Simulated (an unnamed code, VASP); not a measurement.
**BaCa2: VASP beside the unnamed code**

```
CELL_PARAMETERS angstrom
2.96684 5.13872 0.00000
-2.96684 5.13872 0.00000
0.00000 0.00000 7.72661
ATOMIC_POSITIONS crystal
Ba 0.33333 0.33333 0.28323
Ba 0.66667 0.66667 0.78323
Ca 0.00000 0.00000 0.03330
Ca 0.00000 0.00000 0.53330
Ca 0.33333 0.33333 0.78347
Ca 0.66667 0.66667 0.28347
```

Alike in both runs: functional r2SCAN; k mesh 7 × 7 × 5; no spin polarisation.

The unnamed code relaxed the structure, and its values are those at the end. VASP's run is a single point on that final structure, the one shown.

```csv
,VASP,unnamed code
version,VASP 6.6.1,unnamed code
potentials or method,"VASP PAW PBE potentials, release 64 (Ba_sv, Ca_sv)",PAW plane waves
plane-wave cutoff (eV),520,500
occupations,"fermi-dirac, width 0.1 eV",fermi-dirac
valence electrons in the cell,60,60
```

VASP gave:

* pressure (GPa): 4.6

Task: Which values does the unnamed code return?

Result: Pressure (GPa): 4.5.

VASP's potentials were made for PBE, not for r2SCAN. The unnamed code's warnings: stress scf threshold loose, structure snapped to symmetry.

Spin-orbit coupling is off throughout.
